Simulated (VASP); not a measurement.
Crystal: AgI.

```
Ag I
1.0
     0.00000    3.28210    3.28210
     3.28210    0.00000    3.28210
     3.28210    3.28210    0.00000
Ag I
1 1
Direct
  0.00000 0.00000 0.00000
  0.75000 0.75000 0.75000
```

Base run:

| Item | Value |
| --- | --- |
| Program | VASP 6.6.1 |
| Functional | r2SCAN |
| Dispersion | D4 |
| Potentials or basis | VASP PAW PBE potentials, release 64 (Ag, I) |
| Cutoff | 550 eV |
| k mesh | 4 × 4 × 4 |
| Occupations | gaussian, width 0.1 eV |
| Spin | no spin polarisation |

Its results: band gap on the k mesh 1.79 eV; pressure -0.4 GPa.

Question: The run is repeated on the same cell with these changes: dispersion from D4 to none. What comes out?

Answer: Band gap on the k mesh 1.79 eV; pressure 0.2 GPa.

Dispersion adds attraction, which lowers the pressure at fixed volume and, as a term added to the energy, leaves the levels alone.

Caveats: the PAW data sets were made with another functional, which shifts forces and pressure a little; spin-orbit coupling is left out, which moves the levels of the heavy elements.

Wall time of the runs with 2 atoms in the input: r2SCAN single point, 55 s; r2SCAN+D4 single point, 56 s. They ran on one MPI rank of AMD EPYC 7R13 (Zen 3). Launch command: `mpirun -np 1 vasp_std > vasp.out`. This isn't a like-for-like benchmark. The hosts were shared with other jobs, which can slow a run.
